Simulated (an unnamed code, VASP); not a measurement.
**BaCa2P2: VASP beside the unnamed code**

```
Ba Ca P
1.0
     8.46127    0.00000    0.00000
     0.00000    8.46127    0.00000
     0.00000    0.00000    3.79228
Ba Ca P
2 4 4
Direct
  0.00000 0.00000 0.00000
  0.50000 0.50000 0.00000
  0.13579 0.63579 0.50000
  0.36421 0.13579 0.50000
  0.86421 0.36421 0.50000
  0.63579 0.86421 0.50000
  0.33841 0.83841 0.00000
  0.16159 0.33841 0.00000
  0.66159 0.16159 0.00000
  0.83841 0.66159 0.00000
```

Alike in both runs: functional PBE; k mesh 2 × 2 × 6; occupations gaussian, width 0.1 eV; no spin polarisation.

The unnamed code relaxed the structure, and its values are those at the end. VASP's run is a single point on that final structure, the one shown.

```csv
,VASP,unnamed code
version,VASP 6.6.1,unnamed code
potentials or method,"VASP PAW PBE potentials, release 64 (Ba_sv, Ca_sv, P)","scalar-relativistic, plane waves, PAW"
plane-wave cutoff (eV),520,420
valence electrons in the cell,80,80
```

|  | VASP | unnamed code | unnamed code less VASP |
| --- | --- | --- | --- |
| gap on the k mesh at the Fermi level (eV) | none | none | - |
| pressure (GPa) | 0.4 | 0.1 | -0.39 |
| rms of the force components (eV/Å) | 0.006 | 0.007 | +0.0008 |

A gap of «none» marks a metal or a gap that the smearing closes.

The k mesh is coarse, so the values compare programs but aren't converged. Spin-orbit coupling is off throughout.

Time and hardware:

|  | VASP | unnamed code |
| --- | --- | --- |
| wall time | not given | 62 s |
| run on | 1 core | 1 thread |
| processor | Intel Xeon 6975P-C (Granite Rapids) | Arm Neoverse V1 |
| launch command | `mpirun -np 1 vasp_std > vasp.out` | `dft run input.yaml --threads 1 --pin off --max-ram 2560MiB --backend cpu --events-out ev --progress --plain --runs-dir out` |

Each time is that of a single run on a shared host, so it is rough. The unnamed code's time covers its whole relaxation, of 4 steps. The unnamed code was a development build.
